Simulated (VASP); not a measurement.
# SiB4Mo (F-43m) in VASP: a series of runs

The runs below take SiB4Mo through single point, relaxation of cell and atoms, with PBE.

Program: VASP 6.6.1. These are calculated values, not measurements. Logs are shortened: lines on timing, memory, paths and dates and some standing lists are left out, and cuts for length are marked.

### Step 1. The cell of the first run

It takes space group F-43m (No. 216, cubic). The conventional cell has a = 5.909 Å, b = 5.909 Å, c = 5.909 Å, α = 90.00°, β = 90.00°, γ = 90.00°. Si (site symmetry -43m) has 12 B at 2.48 Å and 4 Mo at 2.56 Å within 3.3 Å. B (site symmetry 3m) has 6 B at 1.86 to 2.31 Å and 3 Mo at 2.43 Å and 3 Si at 2.48 Å within 2.5 Å. Mo (site symmetry -43m) has 12 B at 2.43 Å and 4 Si at 2.56 Å within 3.2 Å.

The cell was generated, and may not be a known phase.

### Step 2. Single point, PBE, collinear spin

INCAR reads:

```
PREC     = Accurate       # precision mode
ENCUT    = 500            # plane-wave cutoff, eV
EDIFF    = 1E-6           # SCF threshold, eV
ISMEAR   = 0              # smearing method
SIGMA    = 0.1            # smearing width, eV
LREAL    = False          # projectors in reciprocal space
LASPH    = True           # aspherical terms in the spheres
NELM     = 200            # most SCF steps
ALGO     = Normal         # electronic algorithm
ISIF     = 2              # what is computed and relaxed
LWAVE    = False          # write WAVECAR
LCHARG   = True           # write CHGCAR
ISPIN    = 2              # spin polarisation
MAGMOM   = 0 0 0 0 0 1    # initial moments
LORBIT   = 11             # projections on sites
LMAXMIX  = 4              # l up to which the mixer works
GGA      = PE             # functional
LELF     = True           # ELF
LVHAR    = True         
NBANDS   = 28             # bands
GGA_COMPAT= False
```

KPOINTS reads:

```
regular mesh
0
Gamma
  6 6 6
```

POSCAR reads:

```
SiB4Mo
1.0
    0.0000000000      2.9544894593      2.9544894593
    2.9544894593      0.0000000000      2.9544894593
    2.9544894593      2.9544894593      0.0000000000
Si B Mo
1 4 1
Direct
    0.0000000000      0.0000000000      0.0000000000
    0.8345549901      0.3884816700      0.3884816700
    0.3884816700      0.3884816700      0.3884816700
    0.3884816700      0.8345549901      0.3884816700
    0.3884816700      0.3884816700      0.8345549901
    0.7500000000      0.7500000000      0.7500000000
```

Potentials or basis: VASP PAW PBE potentials, release 64 (Si, B, Mo_sv).

Command:

```bash
$ cat potpaw_PBE.64/Si/POTCAR potpaw_PBE.64/B/POTCAR potpaw_PBE.64/Mo_sv/POTCAR > POTCAR
$ mpirun -np 1 vasp_std > vasp.out
```

OUTCAR:

```text
PREC = Accurate
   ENCUT = 500
   EDIFF = 1E-6
   ISMEAR = 0
   LREAL = False
   LASPH = True
   NELM = 200
   ISIF = 2
   ISPIN = 2
   LORBIT = 11
   GGA = PE

 ion  position               nearest neighbor table
   1  0.000  0.000  0.000-   2 2.48   4 2.48   2 2.48   5 2.48   4 2.48   5 2.48   3 2.48   3 2.48
                             3 2.48   2 2.48   4 2.48   5 2.48   6 2.56   6 2.56   6 2.56   6 2.56
   2  0.835  0.388  0.388-   3 1.86   4 1.86   5 1.86   6 2.43   6 2.43   6 2.43   1 2.48   1 2.48
                             1 2.48
   3  0.388  0.388  0.388-   2 1.86   4 1.86   5 1.86   6 2.43   6 2.43   6 2.43   1 2.48   1 2.48
                             1 2.48
   4  0.388  0.835  0.388-   2 1.86   3 1.86   5 1.86   6 2.43   6 2.43   6 2.43   1 2.48   1 2.48
                             1 2.48
   5  0.388  0.388  0.835-   2 1.86   3 1.86   4 1.86   6 2.43   6 2.43   6 2.43   1 2.48   1 2.48
                             1 2.48
   6  0.750  0.750  0.750-   2 2.43   4 2.43   5 2.43   3 2.43   3 2.43   3 2.43   2 2.43   4 2.43
                             4 2.43   5 2.43   2 2.43   5 2.43   1 2.56   1 2.56   1 2.56   1 2.56

  LATTYP: Found a face centered cubic cell.
 ALAT       =     5.9089789186

  Lattice vectors:

 A1 = (   0.0000000000,   2.9544894593,   2.9544894593)
 A2 = (   2.9544894593,   0.0000000000,   2.9544894593)
 A3 = (   2.9544894593,   2.9544894593,   0.0000000000)

Analysis of symmetry for initial positions (statically):
=====================================================================
 Subroutine PRICEL returns:
 Original cell was already a primitive cell.

 Routine SETGRP: Setting up the symmetry group for a
 face centered cubic supercell.

 Subroutine GETGRP returns: Found 24 space group operations
 (whereof 24 operations were pure point group operations)
 out of a pool of 48 trial point group operations.

The static configuration has the point symmetry T_d .

Analysis of symmetry for dynamics (positions and initial velocities):
=====================================================================
 Subroutine PRICEL returns:
 Original cell was already a primitive cell.

 Routine SETGRP: Setting up the symmetry group for a
 face centered cubic supercell.

 Subroutine GETGRP returns: Found 24 space group operations
 (whereof 24 operations were pure point group operations)
 out of a pool of 48 trial point group operations.

The dynamic configuration has the point symmetry T_d .

Analysis of structural, dynamic, and magnetic symmetry:
=====================================================================
 Subroutine PRICEL returns:
 Original cell was already a primitive cell.

 Routine SETGRP: Setting up the symmetry group for a
 face centered cubic supercell.
[... 147 lines left out ...]
  ---------------------------------------------------
  ext. energy  EPLUGINS =         0.00000000
  ---------------------------------------------------
  free energy    TOTEN  =       -39.87996022 eV

  energy without entropy =      -39.87858205  energy(sigma->0) =      -39.87927113

 E-fermi :  12.0047     XC(G=0): -12.8558

 val. band max:       11.7457648380   @ k =   0.5000   0.3333   0.0000
 cond. band min:      12.1060416857   @ k =   0.5000   0.0000   0.0000
 fundamental gap:      0.3602768477
 Fermi energy:        12.0047236568

 spin component 1

 k-point     1 :       0.0000    0.0000    0.0000
  band No.  band energies     occupation
      1     -49.5263      1.00000
      2     -23.7596      1.00000
      3     -23.7596      1.00000
      4     -23.7596      1.00000
      5      -4.4597      1.00000
      6       2.5984      1.00000
[... 469 lines left out ...]
     26      19.2236      0.00000
     27      19.7172      0.00000
 Fermi energy:        12.0047236568

 spin component 2

 k-point     1 :       0.0000    0.0000    0.0000
  band No.  band energies     occupation
      1     -49.5263      1.00000
      2     -23.7597      1.00000
      3     -23.7597      1.00000
      4     -23.7597      1.00000
      5      -4.4598      1.00000
      6       2.5983      1.00000
[... 469 lines left out ...]
     26      19.2234      0.00000
     27      19.7171      0.00000
 [bands above 27 left out]

------------------------ aborting loop because EDIFF is reached ----------------------------------------

  FORCE on cell =-STRESS in cart. coord.  units (eV):
  Direction    XX          YY          ZZ          XY          YZ          ZX
  --------------------------------------------------------------------------------------
  -------------------------------------------------------------------------------------
  Total        0.0365789      0.0365789      0.0365789      0.0000000      0.0000000      0.0000000
  in kB        1.1362236      1.1362236      1.1362236      0.0000000      0.0000000      0.0000000
  external PRESSURE =       1.1362236 kB  Pullay stress =       0.0000000 kB

 VOLUME and BASIS-vectors are now :
 -----------------------------------------------------------------------------
  energy-cutoff  :      500.00
  volume of cell :       51.58
      direct lattice vectors                 reciprocal lattice vectors
     0.000000000  2.954489459  2.954489459    -0.169233977  0.169233977  0.169233977
     2.954489459  0.000000000  2.954489459     0.169233977 -0.169233977  0.169233977
     2.954489459  2.954489459  0.000000000     0.169233977  0.169233977 -0.169233977

 POSITION                                       TOTAL-FORCE (eV/Angst)
 -----------------------------------------------------------------------------------
      0.00000      0.00000      0.00000         0.000000      0.000000      0.000000
      2.29553      3.61345      3.61345        -0.029683      0.029683      0.029683
      2.29553      2.29553      2.29553        -0.029683     -0.029683     -0.029683
      3.61345      2.29553      3.61345         0.029683     -0.029683      0.029683
      3.61345      3.61345      2.29553         0.029683      0.029683     -0.029683
      4.43173      4.43173      4.43173         0.000000      0.000000     -0.000000
 -----------------------------------------------------------------------------------
    total drift:                                0.000000      0.000000      0.000000

  FREE ENERGIE OF THE ION-ELECTRON SYSTEM (eV)
  ---------------------------------------------------
  free  energy   TOTEN  =       -39.8799602176 eV

  energy  without entropy=      -39.8785820465  energy(sigma->0) =      -39.87927113

 total charge

# of ion       s       p       d       tot
------------------------------------------
    1        0.833   0.752   0.000   1.585
    2        0.637   1.110   0.000   1.747
    3        0.637   1.110   0.000   1.747
    4        0.637   1.110   0.000   1.747
    5        0.637   1.110   0.000   1.747
    6        2.283   6.249   4.311  12.843
--------------------------------------------------
tot          5.663  11.441   4.311  21.415

 magnetization (x)

# of ion       s       p       d       tot
------------------------------------------
    1       -0.000  -0.000   0.000  -0.000
    2       -0.000   0.000   0.000  -0.000
    3       -0.000   0.000   0.000  -0.000
    4       -0.000   0.000   0.000  -0.000
    5       -0.000   0.000   0.000  -0.000
    6       -0.000  -0.000  -0.000  -0.000
--------------------------------------------------
tot         -0.000  -0.000  -0.000  -0.000
```

stdout:

```text
POSCAR found type information on POSCAR SiB Mo
 POSCAR found :  3 types and       6 ions
 scaLAPACK will be used
 LDA part: xc-table for (Slater+PW92), standard interpolation
 POSCAR, INCAR and KPOINTS ok, starting setup
 FFT: planning ... GRIDC
 FFT: planning ... GRID_SOFT
 FFT: planning ... GRID
 WAVECAR not read
 entering main loop
```

Run time: 64 s. Hardware: 1 thread of Intel Xeon 8481C, shared host; peak memory 0.2 GiB.

Results:

```yaml
Free_energy: -39.8800 eV
Pressure: 0.1 GPa
Largest_force: 0.051 eV/Å
Band_gap_on_the_k_mesh: zero (filled and empty bands overlap)
Net_moment: 0.00 μB per cell
Valence_electrons_inside_the_program's_atomic_spheres: Si 1.58; B 1.75; Mo 12.84
```

Forces in eV/Å, atoms in the order of the input:
```
Si   0.000  0.000  0.000
B   -0.030  0.030  0.030
B   -0.030 -0.030 -0.030
B    0.030 -0.030  0.030
B    0.030  0.030 -0.030
Mo   0.000  0.000  0.000
```

### Step 3. Relaxation of cell and atoms, PBE

This run uses another cell than the first one, of 11.12 Å³/atom.

INCAR reads:

```
PREC = Accurate ; ENCUT = 500
EDIFF = 1E-7 ; ISMEAR = 0
SIGMA = 0.1 ; LREAL = False
LASPH = True ; NELM = 120
ALGO = Normal ; ISIF = 3
LWAVE = False ; LCHARG = False
GGA = PE ; IBRION = 2
NSW = 90 ; EDIFFG = -0.04
GGA_COMPAT = False ; NELMIN = 4
```

KPOINTS is that of step 2.

POSCAR reads:

```
SiB4Mo
1.0
    0.0000000000      3.2188101300      3.2188101300
    3.2188101300      0.0000000000      3.2188101300
    3.2188101300      3.2188101300      0.0000000000
Si B Mo
1 4 1
Direct
    0.0000000000      0.0000000000      0.0000000000
    0.6249873300      0.1250380000      0.6249873300
    0.6249873300      0.6249873300      0.1250380000
    0.6249873300      0.6249873300      0.6249873300
    0.1250380000      0.6249873300      0.6249873300
    0.2500000000      0.2500000000      0.2500000000
```

Potentials or basis: VASP PAW PBE potentials, release 64 (Si, B, Mo_sv).

Command:

```bash
$ cat potpaw_PBE.64/Si/POTCAR potpaw_PBE.64/B/POTCAR potpaw_PBE.64/Mo_sv/POTCAR > POTCAR
$ mpirun -np 1 vasp_std > vasp.out
```

Run time: 5.9 min. Hardware: 1 thread of Intel Xeon 8481C, shared host; peak memory 0.23 GiB.

It converged, with:

- Free energy: -39.8897 eV
- Relaxed volume: 8.57 Å³/atom
- Relaxed cell: a = 4.174 Å, b = 4.174 Å, c = 4.174 Å, α = 60.00°, β = 60.00°, γ = 60.00°
- Space group after relaxing (to 0.1 Å): F-43m (No. 216)
- Energy gained by relaxing: 443.7 meV/atom
- Ionic steps: 17
- Pressure after relaxing: 0.5 GPa
- Band gap on the k mesh: zero (bands 15 and 16 overlap by 0.48 eV)

Step by step:
```csv
step,energy change (eV),largest force (eV/Å),pressure (GPa),volume (Å³)
1,0.0000,0.1875,-39.08,66.70
2,-1.6335,0.0539,49.04,43.80
3,-2.5428,0.1866,-0.74,50.65
4,-2.5428,0.1836,0.75,50.36
5,-2.5491,0.1910,0.85,50.36
6,-2.5707,0.2429,1.27,50.35
7,-2.6269,0.2455,3.21,50.33
8,-2.4865,1.2872,12.46,50.29
9,-2.6393,0.1399,4.23,50.32
10,-2.6430,0.0494,5.61,50.31
11,-2.6434,0.0099,5.20,50.32
12,-2.6468,0.0167,4.87,50.43
13,-2.6533,0.1063,3.92,50.76
14,-2.6478,0.3320,2.32,51.42
15,-2.6543,0.1648,3.43,50.94
16,-2.6576,0.1249,2.68,51.06
17,-2.6625,0.0122,0.49,51.41
```

Final structure:
```xyz
6
Lattice="0.0000 2.9512 2.9512 2.9512 0.0000 2.9512 2.9512 2.9512 0.0000" Properties=species:S:1:pos:R:3 pbc="T T T"
Si    0.0000    0.0000    0.0000
B     2.2902    3.6122    2.2902
B     2.2902    2.2902    3.6122
B     3.6122    3.6122    3.6122
B     3.6122    2.2902    2.2902
Mo    1.4756    1.4756    1.4756
```

Levels at points of the mesh, in eV from the Fermi level:
```
           k point  band 11  band 12  band 13  band 14  band 15  band 16  band 17  band 18  band 19
(0.00, 0.00, 0.00)    -5.84    -3.47    -3.47    -3.47    -2.79     0.71     0.71     0.71     3.77
(0.50, 0.00, 0.00)    -6.07    -4.36    -3.49    -3.49     0.12     1.60     2.56     2.56     2.96
(0.50, 0.50, 0.00)    -3.21    -3.21    -3.21    -1.22    -0.99    -0.36     1.76     1.76     2.52
```

Caveat: the volume moved by over 15 % at a fixed basis, so the end points are rough.

### Step 4. Single point, PBE

This run uses another cell than the first one, of 8.57 Å³/atom.

INCAR reads:

```
PREC     = Accurate       # precision mode
ENCUT    = 500            # plane-wave cutoff, eV
EDIFF    = 1E-6           # SCF threshold, eV
ISMEAR   = 0              # smearing method
SIGMA    = 0.1            # smearing width, eV
LREAL    = F              # projectors in reciprocal space
LASPH    = T              # aspherical terms in the spheres
NELM     = 120            # most SCF steps
ALGO     = Normal         # electronic algorithm
ISIF     = 2              # what is computed and relaxed
LWAVE    = F              # write WAVECAR
LCHARG   = T              # write CHGCAR
GGA      = PE             # functional
LELF     = T              # ELF
LVHAR    = T            
NBANDS   = 24             # bands
GGA_COMPAT= F
```

KPOINTS reads:

```
regular mesh
0
Gamma
  12 12 12
```

POSCAR reads:

```
SiB4Mo
1.0
    0.0000000000      2.9516162496      2.9516162496
    2.9516162496      0.0000000000      2.9516162496
    2.9516162496      2.9516162496      0.0000000000
Si B Mo
1 4 1
Direct
    0.0000000000      0.0000000000      0.0000000000
    0.8362960321      0.3879013226      0.3879013226
    0.3879013226      0.3879013226      0.3879013226
    0.3879013226      0.8362960321      0.3879013226
    0.3879013226      0.3879013226      0.8362960321
    0.7500000000      0.7500000000      0.7500000000
```

Potentials or basis: VASP PAW PBE potentials, release 64 (Si, B, Mo_sv).

Command:

```bash
$ cat potpaw_PBE.64/Si/POTCAR potpaw_PBE.64/B/POTCAR potpaw_PBE.64/Mo_sv/POTCAR > POTCAR
$ mpirun -np 1 vasp_std > vasp.out
```

OUTCAR:

```text
PREC = Accurate
   ENCUT = 500
   EDIFF = 1E-6
   ISMEAR = 0
   LREAL = F
   LASPH = T
   NELM = 120
   ISIF = 2
   GGA = PE

 ion  position               nearest neighbor table
   1  0.000  0.000  0.000-   5 2.47   4 2.47   2 2.47   3 2.47   3 2.47   3 2.47   2 2.47   2 2.47
                             5 2.47   4 2.47   4 2.47   5 2.47   6 2.56   6 2.56   6 2.56   6 2.56
   2  0.836  0.388  0.388-   3 1.87   4 1.87   5 1.87   6 2.43   6 2.43   6 2.43   1 2.47   1 2.47
                             1 2.47
   3  0.388  0.388  0.388-   2 1.87   4 1.87   5 1.87   6 2.43   6 2.43   6 2.43   1 2.47   1 2.47
                             1 2.47
   4  0.388  0.836  0.388-   2 1.87   3 1.87   5 1.87   6 2.43   6 2.43   6 2.43   1 2.47   1 2.47
                             1 2.47
[... 859 lines left out ...]
  Total        0.0646459      0.0646459      0.0646459     -0.0000000      0.0000000      0.0000000
  in kB        2.0139196      2.0139196      2.0139196     -0.0000000      0.0000000      0.0000000
  external PRESSURE =       2.0139196 kB  Pullay stress =       0.0000000 kB

 VOLUME and BASIS-vectors are now :
 -----------------------------------------------------------------------------
  energy-cutoff  :      500.00
  volume of cell :       51.43
      direct lattice vectors                 reciprocal lattice vectors
     0.000000000  2.951616250  2.951616250    -0.169398715  0.169398715  0.169398715
     2.951616250  0.000000000  2.951616250     0.169398715 -0.169398715  0.169398715
     2.951616250  2.951616250  0.000000000     0.169398715  0.169398715 -0.169398715

 POSITION                                       TOTAL-FORCE (eV/Angst)
 -----------------------------------------------------------------------------------
      0.00000      0.00000      0.00000         0.000000      0.000000      0.000000
      2.28987      3.61336      3.61336        -0.005306      0.005306      0.005306
      2.28987      2.28987      2.28987        -0.005306     -0.005306     -0.005306
      3.61336      2.28987      3.61336         0.005306     -0.005306      0.005306
      3.61336      3.61336      2.28987         0.005306      0.005306     -0.005306
      4.42742      4.42742      4.42742         0.000000      0.000000      0.000000
 -----------------------------------------------------------------------------------
    total drift:                                0.000000      0.000000      0.000000

  FREE ENERGIE OF THE ION-ELECTRON SYSTEM (eV)
  ---------------------------------------------------
  free  energy   TOTEN  =       -39.8986965438 eV

  energy  without entropy=      -39.8961411763  energy(sigma->0) =      -39.89741886
```

OSZICAR:

```text
N       E                     dE             d eps       ncg     rms          rms(c)
DAV:   1     0.170881755142E+03    0.17088E+03   -0.15654E+04  3456   0.115E+03
DAV:   2    -0.360010558930E+02   -0.20688E+03   -0.19731E+03  4056   0.312E+02
DAV:   3    -0.422456751647E+02   -0.62446E+01   -0.61009E+01  4712   0.498E+01
DAV:   4    -0.423105942713E+02   -0.64919E-01   -0.64871E-01  3856   0.475E+00
DAV:   5    -0.423114211664E+02   -0.82690E-03   -0.82683E-03  4704   0.479E-01    0.308E+01
DAV:   6    -0.405376315592E+02    0.17738E+01   -0.13165E+01  4144   0.237E+01    0.684E+00
DAV:   7    -0.399698295344E+02    0.56780E+00   -0.42041E+00  4056   0.135E+01    0.811E+00
DAV:   8    -0.399007317811E+02    0.69098E-01   -0.21611E-01  4152   0.334E+00    0.201E+00
DAV:   9    -0.398991759896E+02    0.15558E-02   -0.15743E-02  4400   0.848E-01    0.446E-01
DAV:  10    -0.398987111849E+02    0.46480E-03   -0.17090E-03  4224   0.285E-01    0.126E-01
DAV:  11    -0.398986999636E+02    0.11221E-04   -0.21889E-04  4328   0.104E-01    0.561E-02
DAV:  12    -0.398986964225E+02    0.35411E-05   -0.23132E-05  4272   0.323E-02    0.137E-02
DAV:  13    -0.398986965438E+02   -0.12129E-06   -0.12757E-06  2984   0.835E-03
   1 F= -.39898697E+02 E0= -.39897419E+02  d E =-.255537E-02
```

stdout:

```text
POSCAR found type information on POSCAR SiB Mo
 POSCAR found :  3 types and       6 ions
 scaLAPACK will be used
 LDA part: xc-table for (Slater+PW92), standard interpolation
 POSCAR, INCAR and KPOINTS ok, starting setup
 FFT: planning ... GRIDC
 FFT: planning ... GRID_SOFT
 FFT: planning ... GRID
 WAVECAR not read
 entering main loop
```

Run time: 72 s. Hardware: 1 thread of Intel Xeon 8481C, shared host; peak memory 0.22 GiB.

What came out:

- Free energy: -39.8987 eV
- Pressure: 0.2 GPa
- Largest force: 0.009 eV/Å
- Band gap on the k mesh: zero (bands 15 and 16 overlap by 0.60 eV)

Forces in eV/Å, atoms in the order of the input:
```
Si   0.000  0.000  0.000
B   -0.005  0.005  0.005
B   -0.005 -0.005 -0.005
B    0.005 -0.005  0.005
B    0.005  0.005 -0.005
Mo   0.000  0.000  0.000
```

### Step 5. Summary

| task | spin | cell | k mesh | gap on the mesh (eV) | pressure (GPa) | largest force (eV/Å) |
| --- | --- | --- | --- | --- | --- | --- |
| single point | collinear | a = 4.178 Å, angles 60.0°, 6 atoms, atomic positions A | 6 × 6 × 6 | none | 0.1 | 0.05 |
| relaxation of cell and atoms | off | relaxed from a = 4.552 Å, angles 60.0°, 6 atoms, atomic positions B | 6 × 6 × 6 | none | 0.5 | - |
| single point | off | a = 4.174 Å, angles 60.0°, 6 atoms, atomic positions C | 12 × 12 × 12 | none | 0.2 | 0.01 |

Alike in all rows: level PBE; potentials or basis VASP PAW PBE potentials, release 64 (Si, B, Mo_sv); cutoff (eV) 500; smearing gaussian 0.1 eV.

Caveats: the volume moved by over 15 % at a fixed basis, so the end points are rough (at least some runs).

Absolute energies hang on the potentials; compare differences alone.

The gap in the log of VASP goes by the Fermi energy; the results here count the filled bands.